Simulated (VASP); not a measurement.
Here is a VASP 6.6.1 calculation.

Contents of POSCAR:

```
ZrC
1.0
    0.0000000000      2.3167211471      2.3167211471
    2.3167211471      0.0000000000      2.3167211471
    2.3167211471      2.3167211471      0.0000000000
Zr C
1 1
Direct
    0.5000000000      0.5000000000      0.5000000000
    0.0000000000      0.0000000000      0.0000000000
```

INCAR.step1

```
SYSTEM = ZrC
PREC = Accurate ; ENCUT = 660
ISMEAR = -1 ; SIGMA = 0.05
LREAL = .FALSE. ; LASPH = .TRUE.
NELM = 120 ; NBANDS = 15
GGA = PE ; ALGO = Normal
EDIFF = 1E-5 ; LWAVE = .TRUE.
LCHARG = .FALSE. ; GGA_COMPAT = .FALSE.
```

The input INCAR.step2:

```
SYSTEM = ZrC
PREC = Accurate ; ENCUT = 660
EDIFF = 1E-6 ; ISMEAR = -1
SIGMA = 0.05 ; LREAL = .FALSE.
LASPH = .TRUE. ; NELM = 120
ALGO = Normal ; ISIF = 2
LWAVE = .FALSE. ; LCHARG = .FALSE.
METAGGA = R2SCAN ; LMIXTAU = .TRUE.
NBANDS = 15 ; ISTART = 1
GGA_COMPAT = .FALSE.
```

File KPOINTS:

```
regular mesh
0
G
  10 10 10
  0 0 0
```

Potentials or basis: VASP PAW PBE potentials, release 64 (Zr_sv, C).

Command:

```console
$ cat potpaw_PBE.64/Zr_sv/POTCAR potpaw_PBE.64/C/POTCAR > POTCAR
$ cp INCAR.step1 INCAR
$ mpirun -np 1 vasp_std > vasp.out
$ cp INCAR.step2 INCAR
$ mpirun -np 1 vasp_std > vasp.out
```

Q: Estimate the band gap on the k mesh.

A: Zero (bands 8 and 9 overlap by 1.29 eV).

Q: Estimate the pressure.

A: 12.9 GPa.

Caveat: the cell stands under pressure; the PAW data sets were made with another functional, which shifts forces and pressure a little.

Run time: the r2SCAN single point behind this (2 atoms in its input) took 2.7 min (wall time) on one MPI rank of Intel Xeon 8259CL. The host was shared with other jobs.
